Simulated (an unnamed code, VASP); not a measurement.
**One calculation of Sb, two programs**

File INCAR:

```
SYSTEM = Sb
PREC = Accurate
ENCUT = 520
EDIFF = 1E-6
ISMEAR = 1
SIGMA = 0.1
LREAL = .FALSE.
LASPH = .TRUE.
NELM = 80
ALGO = Normal
ISIF = 2
LWAVE = .FALSE.
LCHARG = .FALSE.
GGA = CA
NBANDS = 12
```

The input KPOINTS:

```
Automatic mesh
0
G
  9 9 9
  0 0 0
```

The input POSCAR:

```
Sb
1.0
    2.1456002536      1.2387628840      3.6587425366
   -2.1456002536      1.2387628840      3.6587425366
    0.0000000000     -2.4775257680      3.6587425366
Sb
2
Direct
    0.2359371474      0.2359371474      0.2359371474
    0.7640628526      0.7640628526      0.7640628526
```

Input for the unnamed code:

```yaml
crystal:
  lattice:
    - [2.1456002536, 1.238762884, 3.6587425366]
    - [-2.1456002536, 1.238762884, 3.6587425366]
    - [0.0, -2.477525768, 3.6587425366]
  atoms:
    - { symbol: Sb, position: [0.2359371474, 0.2359371474, 0.2359371474] }
    - { symbol: Sb, position: [0.7640628526, 0.7640628526, 0.7640628526] }
hamiltonian:
  xc: lda
  pseudopotentials:
    kind: paw
    paw:
      Sb: "pseudopotentials/Sb.paw"
basis:
  ecutwfc: 420
  fft_grid_basis: typed
kpoints:
  mp_grid: { grid: [9, 9, 9], shift: [0, 0, 0] }
magnetization:
  spin_polarized: false
scf:
  occupations: { method: methfessel_paxton, width: 0.1 }
  lower_state_search: "off"
output:
  stress: true
```

Alike in both runs: task single point; functional LDA; k mesh 9 × 9 × 9; occupations methfessel-paxton of order 1, width 0.1 eV; no spin polarisation.

|  | VASP | unnamed code |
| --- | --- | --- |
| version | VASP 6.6.1 | unnamed code |
| potentials or method | VASP PAW LDA potentials, release 64 (Sb), cutoff 520 eV | plane waves (420 eV) with PAW, scalar-relativistic |
| valence electrons in the cell | 10 | 30 |

The unnamed code gave:

```
pressure (GPa)                                                : 0.1
traceless stress, the component that is largest in VASP (GPa) : -0.03
```

Problem. What did VASP give for the same quantities?

Solution. Pressure (GPa): 0.4; traceless stress, the component that is largest in VASP (GPa): -0.09.

LDA's correlation is that of Perdew and Zunger in VASP and of Perdew and Wang (1992) in the unnamed code. VASP's potentials hold 10 valence electrons a cell and the unnamed code's 30, so a difference there can come from the potentials and not from the codes.

Spin-orbit coupling is off throughout.

Time and hardware:

|  | unnamed code | VASP |
| --- | --- | --- |
| wall time | 3.8 s | not given |
| run on | 2 threads | 1 core |
| processor | Intel Xeon Platinum 8259CL (Skylake/Cascade Lake) | Intel Xeon 6975P-C (Granite Rapids) |
| launch command | `dft run input.yaml --threads 2 --pin off --max-ram 5120MiB --backend cpu --events-out ev --progress --plain --runs-dir out` | `mpirun -np 1 vasp_std > vasp.out` |

Each time is that of a single run on a shared host, so it is rough. A time includes anything else that the run computed. The unnamed code was a development build.
